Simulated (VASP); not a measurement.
# CaPbF6 in VASP: a series of runs

Runs on CaPbF6. Level: PBE. Tasks: single point.

Everything below comes from runs of VASP 6.6.1. Logs are shortened: lines on timing, memory, paths and dates and some standing lists are left out, and cuts for length are marked.

## 1. The cell of the first run

The cell holds a disordered packing, 8 atoms: a = 4.628 Å, b = 5.989 Å, c = 6.490 Å, α = 84.94°, β = 98.04°, γ = 76.14°.

## 2. Single point, PBE

INCAR reads:

```
SYSTEM = CaPbF6
PREC = Accurate
ENCUT = 520
EDIFF = 1E-6
ISMEAR = 0
SIGMA = 0.1
LREAL = .False.
LASPH = .True.
NELM = 120
ALGO = Normal
ISIF = 2
LWAVE = .False.
LCHARG = .False.
GGA = PE
NBANDS = 43
GGA_COMPAT = .False.
```

KPOINTS reads:

```
Automatic mesh
0
Gamma
  3 3 3
  0 0 0
```

POSCAR reads:

```
CaPbF6
1.0
    4.5164770000      0.2077620000     -0.9901200000
    1.0385480000      5.8510720000     -0.7425400000
    0.3994550000      1.3198930000      6.3417120000
F Ca Pb
6 1 1
Direct
    0.3502218276      0.3353853029      0.7598113315
    0.9992793381      0.9126618405      0.1484465679
    0.4003191264      0.0209501227      0.4154164171
    0.8087969433      0.7145707063      0.3935668100
    0.6632518769      0.3232576944      0.3928465557
    0.2559080257      0.5653434372      0.4342942048
    0.4048050656      0.8459374005      0.8583811357
    0.0697776757      0.3708544261      0.1235523653
```

Potentials or basis: VASP PAW PBE potentials, release 64 (F, Ca_sv, Pb_d).

Started as:

```
cat potpaw_PBE.64/F/POTCAR potpaw_PBE.64/Ca_sv/POTCAR potpaw_PBE.64/Pb_d/POTCAR > POTCAR
mpirun -np 1 vasp_std > vasp.out
```

OUTCAR:

```text
SYSTEM = CaPbF6
   PREC = Accurate
   ENCUT = 520
   EDIFF = 1E-6
   ISMEAR = 0
   LREAL = .False.
   LASPH = .True.
   NELM = 120
   ISIF = 2
   GGA = PE

 ion  position               nearest neighbor table
   1  0.350  0.335  0.760-   8 2.85
   2  0.999  0.913  0.148-   8 2.83
   3  0.400  0.021  0.415-   8 2.70
   4  0.809  0.715  0.394-   8 2.97
   5  0.663  0.323  0.393-   8 2.79   8 2.98
   6  0.256  0.565  0.434-   8 2.56
   7  0.405  0.846  0.858-
   8  0.070  0.371  0.124-   6 2.56   3 2.70   5 2.79   2 2.83   1 2.85   4 2.97   5 2.98

  LATTYP: Found a triclinic cell.
 ALAT       =     9.2109347378
 B/A-ratio  =     1.4283638200
 C/A-ratio  =     0.7201840955
 COS(alpha) =     0.0054779238
 COS(beta)  =     0.6031444160
 COS(gamma) =     0.7718495951

  Lattice vectors:

 A1 = (  -1.4380030000,  -7.1709650000,  -5.5991720000)
 A2 = (  -5.3153870000,  -2.8475480000, -11.6933040000)
 A3 = (   3.4779290000,  -5.6433100000,  -0.2475800000)

Analysis of symmetry for initial positions (statically):
=====================================================================
 Subroutine PRICEL returns:
 Original cell was already a primitive cell.

 Routine SETGRP: Setting up the symmetry group for a
 triclinic supercell.

 Subroutine GETGRP returns: Found  1 space group operations
 (whereof  1 operations were pure point group operations)
 out of a pool of  2 trial point group operations.

The static configuration has the point symmetry C_1 .

Analysis of symmetry for dynamics (positions and initial velocities):
=====================================================================
 Subroutine PRICEL returns:
 Original cell was already a primitive cell.

 Routine SETGRP: Setting up the symmetry group for a
 triclinic supercell.

 Subroutine GETGRP returns: Found  1 space group operations
 (whereof  1 operations were pure point group operations)
 out of a pool of  2 trial point group operations.

The dynamic configuration has the point symmetry C_1 .

 Subroutine INISYM returns: Found  1 space group operations
 (whereof  1 operations are pure point group operations),
 and found     1 'primitive' translations

----------------------------------------------------------------------------------------

                                     Primitive cell

  volume of cell :     171.5410

  direct lattice vectors                    reciprocal lattice vectors
     4.516477000  0.207762000 -0.990120000     0.222022102 -0.040123264 -0.005634034
     1.038548000  5.851072000 -0.742540000    -0.015299081  0.169275624 -0.034267469
     0.399455000  1.319893000  6.341712000     0.032872566  0.013555815  0.152794177

  length of vectors
     4.628397904  5.988738694  6.489914708     0.225688796  0.173385577  0.156877105

  position of ions in fractional coordinates (direct lattice)
     0.350221828  0.335385303  0.759811332
     0.999279338  0.912661840  0.148446568
     0.400319126  0.020950123  0.415416417
     0.808796943  0.714570706  0.393566810
     0.663251877  0.323257694  0.392846556
     0.255908026  0.565343437  0.434294205
     0.404805066  0.845937400  0.858381136
     0.069777676  0.370854426  0.123552365

  ion indices of the primitive-cell ions
   primitive index   ion index
                 1           1
                 2           2
                 3           3
                 4           4
                 5           5
                 6           6
                 7           7
                 8           8

----------------------------------------------------------------------------------------

 KPOINTS: Automatic mesh

Automatic generation of k-mesh.
 Grid dimensions read from file:
 generate k-points for:    3    3    3

 Generating k-lattice:

  Cartesian coordinates                     Fractional coordinates (reciprocal lattice)
     0.074007367 -0.013374421 -0.001878011     0.333333333  0.000000000  0.000000000
    -0.005099694  0.056425208 -0.011422490     0.000000000  0.333333333  0.000000000
     0.010957522  0.004518605  0.050931392     0.000000000  0.000000000  0.333333333

  Length of vectors
     0.075229599  0.057795192  0.052292368

  Shift w.r.t. Gamma in fractional coordinates (k-lattice)
     0.000000000  0.000000000  0.000000000

 Subroutine IBZKPT returns following result:
 ===========================================

 Found     14 irreducible k-points:

 Following reciprocal coordinates:
            Coordinates               Weight
  0.000000  0.000000  0.000000      1.000000
  0.333333  0.000000  0.000000      2.000000
 -0.000000  0.333333  0.000000      2.000000
  0.333333  0.333333  0.000000      2.000000
 -0.333333  0.333333  0.000000      2.000000
 -0.000000 -0.000000  0.333333      2.000000
  0.333333 -0.000000  0.333333      2.000000
 -0.333333 -0.000000  0.333333      2.000000
 -0.000000  0.333333  0.333333      2.000000
  0.333333  0.333333  0.333333      2.000000
 -0.333333  0.333333  0.333333      2.000000
  0.000000 -0.333333  0.333333      2.000000
  0.333333 -0.333333  0.333333      2.000000
 -0.333333 -0.333333  0.333333      2.000000
   k-points           NKPTS =     14   k-points in BZ     NKDIM =     14   number of bands    NBANDS=     43
   number of dos      NEDOS =    301   number of ions     NIONS =      8
   total plane-waves  NPLWV =  82944
   dimension x,y,z NGX =    36 NGY =   48 NGZ =   48
   dimension x,y,z NGXF=    72 NGYF=   96 NGZF=   96
   ions per type =               6   1   1
   NGX,Y,Z   is equivalent  to a cutoff of  12.93, 13.32, 12.30 a.u.
   NGXF,Y,Z  is equivalent  to a cutoff of  25.86, 26.65, 24.59 a.u.
 SYSTEM =  CaPbF6
   PREC   = accura    normal or accurate (medium, high low for compatibility)
   ISTART =      0    job   : 0-new  1-cont  2-samecut
   ICHARG =      2    charge: 1-file 2-atom 10-const
   ISPIN  =      1    spin polarized calculation?
   LNONCOLLINEAR =      F non collinear calculations
   LSORBIT =      F    spin-orbit coupling
   LASPH  =      T    aspherical Exc in radial PAW
   ENCUT  =  520.0 eV  38.22 Ry    6.18 a.u.   8.61 11.14 12.07*2*pi/ulx,y,z
   NELM   =    120;   NELMIN=  2; NELMDL= -5     # of ELM steps
   EDIFF  = 0.1E-05   stopping-criterion for ELM
   LREAL  =      F    real-space projection
   EDIFFG = 0.1E-04   stopping-criterion for IOM
   NSW    =      0    number of steps for IOM
   IBRION =     -1    ionic relax: 0-MD 1-quasi-New 2-CG
   NFREE  =      0    steps in history (QN), initial steepest desc. (CG)
   ISIF   =      2    stress and relaxation
   ISYM   =      2    0-nonsym 1-usesym 2-fastsym
   POTIM  = 0.5000    time-step for ionic-motion
   TEBEG  =    0.0;   TEEND  =   0.0 temperature during run
   PSTRESS=    0.0 pullay stress
   NELECT =      66.0000    total number of electrons
   NUPDOWN=      -1.0000    fix difference up-down
   EMIN   =  10.00;   EMAX   =-10.00  energy-range for DOS
   EFERMI =   0.00;   METHOD = LEGACY
   ISMEAR =     0;   SIGMA  =   0.10  broadening in eV -4-tet -1-fermi 0-gaus
   EFERMI_NEDOS =   21; number of points for ismear=-14 and -15
   IALGO  =     38    algorithm
   IMIX   =      4    mixing-type and parameters
     AMIX     =   0.40;   BMIX     =  1.00
     AMIX_MAG =   1.60;   BMIX_MAG =  1.00
  volume/ion in A,a.u.               =      21.44       144.70
  Fermi-wavevector in a.u.,A,eV,Ry     =   1.190694  2.250086 19.289692  1.417752
  Thomas-Fermi vector in A             =   2.326773
   LORBIT       =      0    0 simple, 1 ext, 2 COOP (PROOUT), +10 PAW based schemes
   GGA     = PE    functional components
   LHFCALC =     F    Hartree Fock is set to
   AEXX    =    0.0000 exact exchange contribution
   IVDW    =     0    specifies the selected vdW correction
   LEPSILON=     F    determine dielectric tensor
   LRPA    =     F    only Hartree local field effects (RPA)
 non-spin polarized calculation
 Gauss-broadening in eV      SIGMA  =   0.10
  energy-cutoff  :      520.00
  volume of cell :      171.54
 maximum number of plane-waves:      4640
 NGX is ok and might be reduce to    36

 number of electron      65.9999982 magnetization

 Free energy of the ion-electron system (eV)
  ---------------------------------------------------
  ext. energy  EPLUGINS =         0.00000000
  ---------------------------------------------------
  free energy    TOTEN  =       -26.71092103 eV

  energy without entropy =      -26.67574593  energy(sigma->0) =      -26.69333348

 E-fermi :  -1.0482     XC(G=0):  -7.7344

 val. band max:       -1.1202769792   @ k =   0.3333  -0.3333   0.3333
 cond. band min:      -0.9686224963   @ k =   0.3333   0.3333   0.0000
 fundamental gap:      0.1516544829
 Fermi energy:        -1.0482408974

 k-point     1 :       0.0000    0.0000    0.0000
  band No.  band energies     occupation
      1     -43.3206      2.00000
      2     -24.3030      2.00000
      3     -24.2045      2.00000
      4     -24.1352      2.00000
      5     -22.3997      2.00000
      6     -21.3076      2.00000
[... 35 lines left out ...]
     42       3.5401      0.00000
     43       4.0025      0.00000

 k-point     2 :       0.3333    0.0000    0.0000
  band No.  band energies     occupation
      1     -43.3204      2.00000
      2     -24.3091      2.00000
      3     -24.2053      2.00000
      4     -24.1341      2.00000
      5     -22.3203      2.00000
      6     -21.4191      2.00000
[... 35 lines left out ...]
     42       3.5522      0.00000
     43       4.5192      0.00000

 k-point     3 :      -0.0000    0.3333    0.0000
  band No.  band energies     occupation
      1     -43.3206      2.00000
      2     -24.3032      2.00000
      3     -24.2070      2.00000
      4     -24.1351      2.00000
      5     -22.3839      2.00000
      6     -21.3793      2.00000
[... 459 lines left out ...]
      6     -21.4229      2.00000
[... 35 lines left out ...]
     42       3.4907      0.00000
     43       4.6373      0.00000

 k-point    14 :      -0.3333   -0.3333    0.3333
  band No.  band energies     occupation
      1     -43.3204      2.00000
      2     -24.3090      2.00000
      3     -24.2078      2.00000
      4     -24.1346      2.00000
      5     -22.3230      2.00000
      6     -21.3577      2.00000
[... 35 lines left out ...]
     42       3.5653      0.00000
     43       4.6329      0.00000

------------------------ aborting loop because EDIFF is reached ----------------------------------------

  FORCE on cell =-STRESS in cart. coord.  units (eV):
  Direction    XX          YY          ZZ          XY          YZ          ZX
  --------------------------------------------------------------------------------------
  -------------------------------------------------------------------------------------
  Total       -5.6190995     -7.8019956    -13.0462148      0.1640994     -3.2445071     -1.1111327
  in kB      -52.4818873    -72.8699415   -121.8504798      1.5326734    -30.3034062    -10.3778804
  external PRESSURE =     -82.4007695 kB  Pullay stress =       0.0000000 kB

 VOLUME and BASIS-vectors are now :
 -----------------------------------------------------------------------------
  energy-cutoff  :      520.00
  volume of cell :      171.54
      direct lattice vectors                 reciprocal lattice vectors
     4.516477000  0.207762000 -0.990120000     0.222022102 -0.040123264 -0.005634034
     1.038548000  5.851072000 -0.742540000    -0.015299081  0.169275624 -0.034267469
     0.399455000  1.319893000  6.341712000     0.032872566  0.013555815  0.152794177

 POSITION                                       TOTAL-FORCE (eV/Angst)
 -----------------------------------------------------------------------------------
      2.23359      3.03800      4.22271         0.083984     -0.226511      2.651915
      5.52036      5.74360     -0.72569         0.265530      0.050645     -3.412350
      1.99573      0.75406      2.22253        -0.356169      0.078951      0.199845
      4.55224      4.86851      1.16448         0.577846     -0.176719      0.582879
      3.48821      2.54772      1.59459         0.032694      0.203205     -1.146101
      1.91642      3.93425      2.08100        -1.110274     -0.319152     -0.989325
      3.04972      6.16672      4.41466        -0.334974      1.162314     -0.884847
      0.74965      2.34747      0.43907         0.841362     -0.772732      2.997983
 -----------------------------------------------------------------------------------
    total drift:                               -0.000616      0.001068     -0.002803

  FREE ENERGIE OF THE ION-ELECTRON SYSTEM (eV)
  ---------------------------------------------------
  free  energy   TOTEN  =       -26.7109210325 eV

  energy  without entropy=      -26.6757459316  energy(sigma->0) =      -26.69333348
```

It took 2.8 min on 1 thread of Intel Xeon (Emerald Rapids), shared host; peak memory 0.33 GiB.

What came out:

* Free energy: -26.7109 eV
* Pressure: -8.2 GPa
* Largest force: 3.423 eV/Å
* Band gap on the k mesh: 0.15 eV (least direct gap 0.18 eV)

Forces on the atoms (eV/Å):
```
F    0.084 -0.227  2.652
F    0.266  0.051 -3.412
F   -0.356  0.079  0.200
F    0.578 -0.177  0.583
F    0.033  0.203 -1.146
F   -1.110 -0.319 -0.989
Ca  -0.335  1.162 -0.885
Pb   0.841 -0.773  2.998
```

Caveat: the k points lie up to 0.47 Å⁻¹ apart; spin-orbit coupling is left out, which moves the levels of the heavy elements.

## 3. Single point, PBE

INCAR reads:

```
PREC = Accurate
ENCUT = 520
EDIFF = 1E-6
ISMEAR = 0
SIGMA = 0.1
LREAL = False
LASPH = True
NELM = 120
ALGO = Normal
ISIF = 2
LWAVE = False
LCHARG = True
GGA = PE
LELF = True
LVHAR = True
NBANDS = 43
GGA_COMPAT = False
```

KPOINTS reads:

```
regular mesh
0
Gamma
  3 3 3
```

POSCAR reads:

```
CaPbF6
1.0
    4.5164770000      0.2077620000     -0.9901200000
    1.0385480000      5.8510720000     -0.7425400000
    0.3994550000      1.3198930000      6.3417120000
F Ca Pb
6 1 1
Direct
    0.3808106518      0.2892403937      0.8634174501
    1.0289419192      0.9302525011     -0.0022565413
    0.3546115522      0.0441296233      0.4244992520
    0.8576221629      0.7136457161      0.4184348558
    0.6722552316      0.3316788605      0.3484805319
    0.2044619867      0.5408147154      0.3772417387
    0.4057239489      0.8816754496      0.8421920902
    0.0676812333      0.3659962461      0.1371884115
```

Potentials or basis: VASP PAW PBE potentials, release 64 (F, Ca_sv, Pb_d).

Started as:

```
cat potpaw_PBE.64/F/POTCAR potpaw_PBE.64/Ca_sv/POTCAR potpaw_PBE.64/Pb_d/POTCAR > POTCAR
mpirun -np 1 vasp_std > vasp.out
```

Run time: 2.1 min. Hardware: 1 thread of Intel Xeon (Emerald Rapids), shared host; peak memory 0.33 GiB.

It converged, with:

- Free energy: -30.7807 eV
- Pressure: -3.3 GPa
- Largest force: 3.222 eV/Å
- Band gap on the k mesh: 0.14 eV (least direct gap 0.19 eV)

Forces on the atoms (eV/Å):
```
F   -0.087 -0.454  0.556
F   -0.170 -0.579 -0.517
F   -0.380 -0.171  0.245
F   -0.194  0.505 -0.026
F   -0.284  0.188 -0.892
F    1.843  1.887  1.850
Ca   0.148  1.508 -1.225
Pb  -0.876 -2.885  0.008
```

Stress tensor (GPa, compression positive):
```
-3.05  2.14  0.76
 2.14 -1.92  2.70
 0.76  2.70 -4.93
```

Levels at points of the mesh, in eV from the valence-band top:
```
           k point  band 29  band 30  band 31  band 32  band 33  band 34  band 35  band 36  band 37  band 38
(0.00, 0.00, 0.00)    -1.14    -0.92    -0.73    -0.56    -0.14     0.25     4.16     5.40     5.67     5.86
```

Caveat: the k points lie up to 0.47 Å⁻¹ apart; spin-orbit coupling is left out, which moves the levels of the heavy elements.

(Part 1 of 2 ends here.)
